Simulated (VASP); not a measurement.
The system is Fe2O3.

```
CELL_PARAMETERS angstrom
2.51900 1.45435 4.59067
-2.51900 1.45435 4.59067
0.00000 -2.90869 4.59067
ATOMIC_POSITIONS crystal
Fe 0.35530 0.35530 0.35530
Fe 0.14470 0.14470 0.14470
Fe 0.64470 0.64470 0.64470
Fe 0.85530 0.85530 0.85530
O 0.55590 0.25000 0.94410
O 0.25000 0.94410 0.55590
O 0.94410 0.55590 0.25000
O 0.44410 0.75000 0.05590
O 0.75000 0.05590 0.44410
O 0.05590 0.44410 0.75000
```

| Quantity | Value |
| --- | --- |
| Program | VASP 6.6.1 |
| Task | relaxation of cell and atoms |
| Functional | revPBE |
| Potentials or basis | VASP PAW PBE potentials, release 64 (Fe, O) |
| Cutoff | 600 eV |
| k mesh | 7 × 7 × 7 |
| Occupations | fermi-dirac, width 0.05 eV |
| Spin | collinear spin, ferromagnetic start |
| Starting moments | [3.0, 3.0, 3.0, 3.0, 0.0, 0.0, 0.0, 0.0, 0.0, 0.0] μB |

At the start: pressure 1.0 GPa; volume 10.09 Å³/atom.

Task: How do energy, volume and symmetry change on relaxing?

Result: Over 30 steps the energy falls by 62.3 meV/atom and the volume is 8.96 Å³/atom (-11.2 %); space group R-3c (No. 167, to 0.1 Å) before and after; moment 4.00 μB per cell.

The path:
```tsv
step	energy change (eV)	largest force (eV/Å)	pressure (GPa)	volume (Å³)
1	0.0000	0.8399	0.99	100.91
2	-0.1133	0.5159	-1.13	101.82
3	-0.1627	0.1970	-2.95	102.95
4	-0.2489	0.2176	-2.93	100.09
5	-0.3246	1.2362	-0.17	91.76
6	-0.3397	0.3738	-3.99	96.89
7	-0.3788	0.7273	-3.88	94.30
8	-0.4273	0.7412	-1.13	92.09
9	-0.4303	0.7469	-0.18	91.50
10	-0.4640	0.5085	-0.23	91.58
11	-0.4956	0.0906	-0.14	91.76
12	-0.4957	0.0926	-0.14	91.77
13	-0.4968	0.0663	-0.14	91.72
14	-0.4980	0.0188	-0.21	91.60
15	-0.4987	0.0261	-0.35	91.47
16	-0.5035	0.0418	-0.42	91.06
17	-0.5995	0.1206	-2.10	90.25
18	-0.6118	0.1361	2.86	88.63
19	-0.6170	0.1267	1.05	89.20
20	-0.6172	0.1247	1.14	89.17
21	-0.6175	0.1203	1.37	89.10
22	-0.6173	0.1119	1.83	88.96
23	-0.6175	0.1178	1.51	89.06
24	-0.6181	0.1121	1.44	89.08
25	-0.6196	0.0955	1.18	89.17
26	-0.6219	0.0630	0.72	89.33
27	-0.6233	0.0154	-0.20	89.67
28	-0.6234	0.0188	-0.06	89.62
29	-0.6234	0.0162	-0.05	89.61
30	-0.6234	0.0070	0.00	89.58
```

Final structure:
```xyz
10
Lattice="2.4071 1.3897 4.4633 -2.4071 1.3897 4.4633 0.0000 -2.7794 4.4633" Properties=species:S:1:pos:R:3 pbc="T T T"
Fe    0.0000    0.0000    4.6280
Fe    0.0000    0.0000    2.0670
Fe    0.0000    0.0000    8.7620
Fe    0.0000    0.0000   11.3230
O     0.7526   -1.4760    7.8108
O    -1.6545    0.0863    7.8108
O     0.9020    1.3897    7.8108
O    -0.7526    1.4760    5.5792
O     1.6545   -0.0863    5.5792
O    -0.9020   -1.3897    5.5792
```

Caveat: the PAW data sets were made with another functional, which shifts forces and pressure a little; the run started ferromagnetic, and an antiferromagnetic order may lie lower in energy.

Time and hardware: the revPBE cell relaxation behind this (10 atoms in its input) took 78 min on 4 MPI ranks of Intel Xeon 6975P-C (Granite Rapids). The command was `mpirun -np 4 vasp_std > vasp.out`. The host was shared, so the time is rough.
